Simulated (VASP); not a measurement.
Write the native input for VASP 6.6.1 that does the following.

| Item | Value |
| --- | --- |
| Task | electric field gradients |
| Functional | LDA |
| Potentials or basis | VASP PAW LDA potentials, release 64 (Se) |
| Cutoff | 400 eV |
| k mesh | 8 × 8 × 6 |
| Occupations | fermi-dirac, width 0.03 eV |
| Spin | no spin polarisation |
| Dipole correction | no |
| Further INCAR settings | ALGO = Normal; EDIFF = 1e-08; NBANDS = 16 |

The structure of Se lies in POSCAR:

```
Se
1.0
    4.3116179808      0.0000000000      0.0000000000
   -2.1558089904      3.7339707028      0.0000000000
    0.0000000000      0.0000000000      4.9494500000
Se
3
Direct
    0.2170000000      0.0000000000      0.1666666667
    0.0000000000      0.2170000000      0.8333333333
    0.7830000000      0.7830000000      0.5000000000
```

This cell differs from its parent crystal: equal xx and yy strain of -1 %.

The input as run:

INCAR

```
PREC = Accurate
ENCUT = 400
EDIFF = 1E-8
ISMEAR = -1
SIGMA = 0.03
LREAL = False
LASPH = True
NELM = 120
ALGO = Normal
ISIF = 2
LWAVE = False
LCHARG = False
LEFG = True
NBANDS = 16
GGA_COMPAT = False
```

KPOINTS

```
Automatic mesh
0
Gamma
  8 8 6
```

Potentials or basis: VASP PAW LDA potentials, release 64 (Se).

Command:

```console
$ cat potpaw_LDA.64/Se/POTCAR > POTCAR
$ mpirun -np 1 vasp_std > vasp.out
```

Results of the run:

- Pressure: 2.7 GPa
- Largest force: 1.200 eV/Å
- Band gap on the k mesh: 0.97 eV (least direct gap 1.01 eV)
- Largest electric field gradient by atom: Se -477.9 V/Å²

Caveat: the cell differs from its parent crystal (equal xx and yy strain of -1 %); without QUAD_EFG the Cq values of the log hold for a quadrupole moment of 1 mb, not for the nuclei; forces of over 1 eV/Å act on the atoms, so gaps and moduli don't describe the material at rest.

It took 50 s on 1 thread of Intel Xeon 8259CL (shared host), peak memory 0.16 GiB.
